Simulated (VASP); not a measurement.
# In2Te2PtSe2 (an interface model) in VASP: single point with PBEsol+D4

Aim: the single point of In2Te2PtSe2 (an interface model) with PBEsol+D4.

Everything below comes from runs of VASP 6.6.1. Logs are shortened: lines on timing, memory, paths and dates and some standing lists are left out, and cuts for length are marked.

**1. The cell of the first run**

The cell holds layers of an interface, 7 atoms: a = 3.954 Å, b = 3.954 Å, c = 26.340 Å, α = 90.00°, β = 90.00°, γ = 120.00°.

**2. Single point, PBEsol+D4**

Contents of INCAR:

```
SYSTEM = In2Te2PtSe2
ALGO = Normal
DIPOL = 0.5 0.5 0.495
EDIFF = 1E-6
ENCUT = 400
GGA = PS
GGA_COMPAT = .FALSE.
IDIPOL = 3
ISIF = 2
ISMEAR = 0
IVDW = 13
LASPH = .TRUE.
LCHARG = .FALSE.
LDIPOL = .TRUE.
LREAL = .FALSE.
LWAVE = .FALSE.
NBANDS = 39
NELM = 120
NELMDL = -8
PREC = Accurate
SIGMA = 0.04
```

Contents of KPOINTS:

```
k-points
0
G
  12 12 1
  0 0 0
```

Contents of POSCAR:

```
In2Te2PtSe2
1.0
    3.9535531859      0.0000000000      0.0000000000
   -1.9767765929      3.4238774942      0.0000000000
    0.0000000000      0.0000000000     26.3400000000
Te Pt Se In
2 1 2 2
Direct
    0.3333333333      0.6666666667      0.2909757813
    0.6666666667      0.3333333333      0.3957208008
    0.0000000000      0.0000000000      0.3435023262
    0.0000000000      0.0000000000      0.5069402701
    0.0000000000      0.0000000000      0.7110332098
    0.6666666667      0.3333333333      0.5567454049
    0.6666666667      0.3333333333      0.6616729435
```

Potentials or basis: VASP PAW PBE potentials, release 64 (Te, Pt, Se, In_d).

On the command line:

```
cat potpaw_PBE.64/Te/POTCAR potpaw_PBE.64/Pt/POTCAR potpaw_PBE.64/Se/POTCAR potpaw_PBE.64/In_d/POTCAR > POTCAR
mpirun -np 1 vasp_std > vasp.out
```

OUTCAR:

```text
SYSTEM = In2Te2PtSe2
   EDIFF = 1E-6
   ENCUT = 400
   GGA = PS
   ISIF = 2
   ISMEAR = 0
   IVDW = 13
   LASPH = .TRUE.
   LREAL = .FALSE.
   NELM = 120
   NELMDL = -8
   PREC = Accurate

 ion  position               nearest neighbor table
   1  0.333  0.667  0.291-   3 2.67   3 2.67   3 2.67   2 3.58   2 3.58   2 3.58
   2  0.667  0.333  0.396-   3 2.66   3 2.66   3 2.66   1 3.58   1 3.58   1 3.58
   3  0.000  0.000  0.344-   2 2.66   2 2.66   2 2.66   1 2.67   1 2.67   1 2.67
   4  0.000  0.000  0.507-   6 2.63   6 2.63   6 2.63
   5  0.000  0.000  0.711-   7 2.63   7 2.63   7 2.63
   6  0.667  0.333  0.557-   4 2.63   4 2.63   4 2.63   7 2.76
   7  0.667  0.333  0.662-   5 2.63   5 2.63   5 2.63   6 2.76

  LATTYP: Found a hexagonal cell.
 ALAT       =     3.9535531859
 C/A-ratio  =     6.6623613649

  Lattice vectors:

 A1 = (   3.9535531859,   0.0000000000,   0.0000000000)
 A2 = (  -1.9767765929,   3.4238774942,   0.0000000000)
 A3 = (   0.0000000000,   0.0000000000,  26.3400000000)

Analysis of symmetry for initial positions (statically):
=====================================================================
 Subroutine PRICEL returns:
 Original cell was already a primitive cell.

 Routine SETGRP: Setting up the symmetry group for a
 hexagonal supercell.

 Subroutine GETGRP returns: Found  6 space group operations
 (whereof  6 operations were pure point group operations)
 out of a pool of 24 trial point group operations.

The static configuration has the point symmetry C_3v.

Analysis of symmetry for dynamics (positions and initial velocities):
=====================================================================
 Subroutine PRICEL returns:
 Original cell was already a primitive cell.

 Routine SETGRP: Setting up the symmetry group for a
 hexagonal supercell.

 Subroutine GETGRP returns: Found  6 space group operations
 (whereof  6 operations were pure point group operations)
 out of a pool of 24 trial point group operations.

The dynamic configuration has the point symmetry C_3v.

 Subroutine INISYM returns: Found  6 space group operations
 (whereof  6 operations are pure point group operations),
 and found     1 'primitive' translations

----------------------------------------------------------------------------------------

                                     Primitive cell

  volume of cell :     356.5509
[... 103 lines left out ...]
   PSTRESS=    0.0 pullay stress
   NELECT =      60.0000    total number of electrons
   NUPDOWN=      -1.0000    fix difference up-down
   EMIN   =  10.00;   EMAX   =-10.00  energy-range for DOS
   EFERMI =   0.00;   METHOD = LEGACY
   ISMEAR =     0;   SIGMA  =   0.04  broadening in eV -4-tet -1-fermi 0-gaus
   EFERMI_NEDOS =   21; number of points for ismear=-14 and -15
   IALGO  =     38    algorithm
   IMIX   =      4    mixing-type and parameters
     AMIX     =   0.40;   BMIX     =  1.00
     AMIX_MAG =   1.60;   BMIX_MAG =  1.00
  volume/ion in A,a.u.               =      50.94       343.73
  Fermi-wavevector in a.u.,A,eV,Ry     =   0.903826  1.707983 11.114613  0.816901
  Thomas-Fermi vector in A             =   2.027198
   LORBIT       =      0    0 simple, 1 ext, 2 COOP (PROOUT), +10 PAW based schemes
   GGA     = PS    functional components
   LHFCALC =     F    Hartree Fock is set to
   AEXX    =    0.0000 exact exchange contribution
   IVDW    =    13    specifies the selected vdW correction
   LEPSILON=     F    determine dielectric tensor
   LRPA    =     F    only Hartree local field effects (RPA)
 non-spin polarized calculation
 Gauss-broadening in eV      SIGMA  =   0.04
  energy-cutoff  :      400.00
  volume of cell :      356.55
 maximum number of plane-waves:      6527
 NGX is ok and might be reduce to    28
   NGX = 13   NGY = 13   NGZ = 85

 dipolmoment           0.000000      0.000000     -0.003035 electrons x Angstroem

 number of electron      60.0000014 magnetization

 dipolmoment           0.000000      0.000000      0.008677 electrons x Angstroem

 Free energy of the ion-electron system (eV)
  ---------------------------------------------------
  ext. energy  EPLUGINS =         0.00000000
  ---------------------------------------------------
  free energy    TOTEN  =       -30.57446220 eV

  energy without entropy =      -30.57446220  energy(sigma->0) =      -30.57446220

 E-fermi :   1.0157     XC(G=0):  -5.5786

 val. band max:        0.8499150316   @ k =   0.0000   0.0000   0.0000
 cond. band min:       1.5146538188   @ k =   0.2500   0.2500   0.0000
 fundamental gap:      0.6647387873
 Fermi energy:         1.0157031575

 k-point     1 :       0.0000    0.0000    0.0000
  band No.  band energies     occupation
      1     -14.2836      2.00000
      2     -14.0837      2.00000
      3     -14.0837      2.00000
      4     -13.9974      2.00000
      5     -13.9974      2.00000
      6     -13.9690      2.00000
[... 787 lines left out ...]
     38       6.3053      0.00000
     39       7.2354      0.00000

------------------------ aborting loop because EDIFF is reached ----------------------------------------

 vacuum level on the upper side and lower side of the slab       (xc-potential included)        -0.060        -0.190

  DFT-D4 for vdW energy calculation

  Edisp (eV):   -1.42686

  FORCE on cell =-STRESS in cart. coord.  units (eV):
  Direction    XX          YY          ZZ          XY          YZ          ZX
  --------------------------------------------------------------------------------------
  -------------------------------------------------------------------------------------
  Total       0.14051     0.14051     0.01518     0.00000     0.00000    -0.00000
  in kB       0.63140     0.63140     0.06823     0.00000     0.00000    -0.00000
  external pressure =        0.44 kB  Pullay stress =        0.00 kB

 VOLUME and BASIS-vectors are now :
 -----------------------------------------------------------------------------
  energy-cutoff  :      400.00
  volume of cell :      356.55
      direct lattice vectors                 reciprocal lattice vectors
     3.953553186  0.000000000  0.000000000     0.252937030  0.146033262  0.000000000
    -1.976776593  3.423877494  0.000000000     0.000000000  0.292066524  0.000000000
     0.000000000  0.000000000 26.340000000     0.000000000  0.000000000  0.037965072

 POSITION                                       TOTAL-FORCE (eV/Angst)
 -----------------------------------------------------------------------------------
     -0.00000      2.28258      7.66430         0.000000      0.000000      0.001463
      1.97678      1.14129     10.42329         0.000000     -0.000000     -0.006286
      0.00000      0.00000      9.04785         0.000000     -0.000000     -0.002845
      0.00000      0.00000     13.35281        -0.000000      0.000000     -0.020431
      0.00000      0.00000     18.72861         0.000000      0.000000      0.021998
      1.97678      1.14129     14.66467         0.000000     -0.000000      0.021300
      1.97678      1.14129     17.42847         0.000000     -0.000000     -0.015199
 -----------------------------------------------------------------------------------
    total drift:                               -0.000001     -0.000001      0.001438

  FREE ENERGIE OF THE ION-ELECTRON SYSTEM (eV)
  ---------------------------------------------------
  free  energy   TOTEN  =       -32.0013233423 eV

  energy  without entropy=      -32.0013233423  energy(sigma->0) =      -32.00132334

 vacuum level on the upper side and lower side of the slab         5.643         5.505
```

stdout:

```text
POSCAR found type information on POSCAR TePtSeIn
 POSCAR found :  4 types and       7 ions
 scaLAPACK will be used
 -----------------------------------------------------------------------------
|                                                                             |
|                                                                             |
|     You enforced a specific xc type in the INCAR file but a different       |
|     I HOPE YOU KNOW WHAT YOU ARE DOING!                                     |
|                                                                             |
 -----------------------------------------------------------------------------

 LDA part: xc-table for (Slater+PW92), standard interpolation
 POSCAR, INCAR and KPOINTS ok, starting setup
 FFT: planning ... GRIDC
 FFT: planning ... GRID_SOFT
 FFT: planning ... GRID
 WAVECAR not read
 entering main loop
```

Run time: 6.2 min. Hardware: 1 thread of Intel Xeon Platinum 8259CL at 2.50GHz (Skylake/Cascade Lake), shared host; peak memory 0.48 GiB.

What came out:

* Free energy: -32.0013 eV
* Largest force: 0.022 eV/Å
* Band gap on the k mesh: 0.66 eV (least direct gap 0.97 eV)
* Dispersion energy per atom: -0.204 eV

Forces in eV/Å, atoms in the order of the input:
```
Te   0.000  0.000  0.001
Te   0.000  0.000 -0.006
Pt   0.000  0.000 -0.003
Se   0.000  0.000 -0.020
Se   0.000  0.000  0.022
In   0.000  0.000  0.021
In   0.000  0.000 -0.015
```

Caveat: the PAW data sets were made with another functional, which shifts forces and pressure a little; spin-orbit coupling is left out, which moves the levels of the heavy elements.
